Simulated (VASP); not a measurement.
The system is CoSi.

```
CELL_PARAMETERS angstrom
4.43800 0.00000 0.00000
0.00000 4.43800 0.00000
0.00000 0.00000 4.43800
ATOMIC_POSITIONS crystal
Co 0.86000 0.64000 0.36000
Co 0.64000 0.36000 0.86000
Co 0.36000 0.86000 0.64000
Co 0.14000 0.14000 0.14000
Si 0.15700 0.34300 0.65700
Si 0.34300 0.65700 0.15700
Si 0.65700 0.15700 0.34300
Si 0.84300 0.84300 0.84300
```

Base run:

| Quantity | Value |
| --- | --- |
| Program | VASP 6.6.1 |
| Functional | PBEsol |
| Potentials or basis | VASP PAW PBE potentials, release 64 (Co_sv, Si) |
| Cutoff | 690 eV |
| k mesh | 5 × 5 × 5 |
| Occupations | fermi-dirac, width 0.05 eV |
| Spin | collinear spin, ferromagnetic start |
| Starting moments | [3.0, 3.0, 3.0, 3.0, 0.0, 0.0, 0.0, 0.0] μB |
| Fixed moment | 12 μB |

Its results: pressure 37.6 GPa; site moments Co +2.25; Si +0.28 μB; largest force 0.741 eV/Å.

The run is repeated on the same cell with these changes: fixed moment from 12 μB to 6 μB; moments at the start from [3.0, 3.0, 3.0, 3.0, 0.0, 0.0, 0.0, 0.0] to [1.5, 1.5, 1.5, 1.5, 0.0, 0.0, 0.0, 0.0]. What comes out?

Pressure 7.7 GPa; site moments Co +1.33; Si +0.07 μB; largest force 0.244 eV/Å.

Caveats: the cell stands under pressure; the PAW data sets were made with another functional, which shifts forces and pressure a little; the total moment is fixed, so each spin has its own Fermi level and the state may be an excited one.

Of two timed runs behind this (PBEsol single point; inputs of 8 atoms), the shorter needed 2.7 min of wall time and the longer 6 min, on one MPI rank of AMD EPYC 7R13 (Zen 3) or Intel Xeon Platinum 8375C (Ice Lake). Launch command: `mpirun -np 1 vasp_std > vasp.out`. The hosts were shared, so the times are rough.
